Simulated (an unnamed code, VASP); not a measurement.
## ZrC4: VASP beside the unnamed code

```
Zr C
1.0
     0.00000    4.27684    4.27684
     4.27684    0.00000    4.27684
     4.27684    4.27684    0.00000
Zr C
2 8
Direct
  0.25000 0.25000 0.25000
  0.00000 0.00000 0.00000
  0.12500 0.12500 0.12500
  0.12500 0.12500 0.62500
  0.12500 0.62500 0.12500
  0.62500 0.12500 0.12500
  0.62500 0.62500 0.62500
  0.62500 0.62500 0.12500
  0.62500 0.12500 0.62500
  0.12500 0.62500 0.62500
```

Alike in both runs: task relaxation of cell and atoms; functional PBE; k mesh 4 × 4 × 4; occupations gaussian, width 0.1 eV; no spin polarisation.

|  | VASP | unnamed code |
| --- | --- | --- |
| version | VASP 6.6.1 | unnamed code |
| potentials or method | VASP PAW PBE potentials, release 64 (Zr_sv, C), cutoff 600 eV | scalar-relativistic, plane waves, PAW |
| valence electrons in the cell | 56 | 56 |

|  | VASP | unnamed code | unnamed code less VASP |
| --- | --- | --- | --- |
| gap on the k mesh at the Fermi level, each at its own relaxed structure (eV) | none | none | - |
| relaxed volume (Å³/atom) | 20.87 | 20.83 | -0.042 |
| relaxed cell length with the largest relative difference (Å) | 6.658 | 6.654 | -0.0045 |

A gap of «none» marks a metal or a gap that the smearing closes.

Noted on VASP's run: the volume moved by over 15 %.

How long it took:

|  | VASP | unnamed code |
| --- | --- | --- |
| wall time | not given | 22 s |
| run on | 1 core | 1 thread |
| processor | Intel Xeon Platinum 8259CL (Skylake/Cascade Lake) | Arm Neoverse V2 |
| launch command | `mpirun -np 1 vasp_std > vasp.out` | `dft run input.yaml --threads 1 --pin off --max-ram 2560MiB --backend cpu --events-out ev --progress --plain --runs-dir out` |

Each run was timed once on a shared host, so it is rough. The unnamed code's time covers its whole relaxation, of 7 steps. The unnamed code was a development build.
